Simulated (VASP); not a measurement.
Runs of VASP 6.6.1 on VN (l.b). The structure is that of space group Fm-3m (No. 225), or close to it. The cells are those of the table. 

```tsv
task	cell	k mesh	gap on the mesh (eV)	pressure (GPa)	relaxed volume (Å³/atom)
relaxation of cell and atoms	relaxed from a = 2.885 Å, angles 60.0°, 2 atoms	8 × 8 × 8	-	-0.1	(a)
relaxation of cell and atoms	relaxed from a = 2.859 Å, angles 60.0°, 2 atoms	18 × 18 × 18	-	0.0	8.28
single point	a = 2.885 Å, angles 60.0°, 2 atoms	8 × 8 × 8	none	-8.5	-
single point	a = 2.858 Å, angles 60.0°, 2 atoms	18 × 18 × 18	none	1.1	-
single point	a = 2.859 Å, angles 60.0°, 2 atoms	8 × 8 × 8	none	1.1	-
```

Alike in all rows: level LDA; potentials or basis VASP PAW LDA potentials, release 64 (V_sv, N); no spin polarisation; cutoff (eV) 600; smearing gaussian 0.1 eV.

Fill in the values left out.

(a) 8.29.

Caveats: the run has no spin polarisation; the bands computed are all filled at some k points, so no gap is given (some runs).

A gap of «none» marks levels without a gap at the run's occupations.

Wall-clock times with 2 atoms in the input: LDA single point (3 runs), 3.6 to 20 s each; LDA cell relaxation (2 runs), 7.2 to 32 s each. They ran on one MPI rank of Intel Xeon 6975P-C (Granite Rapids). The times give a sense of scale, and aren't a controlled comparison. The hosts were shared with other jobs, which can slow a run.
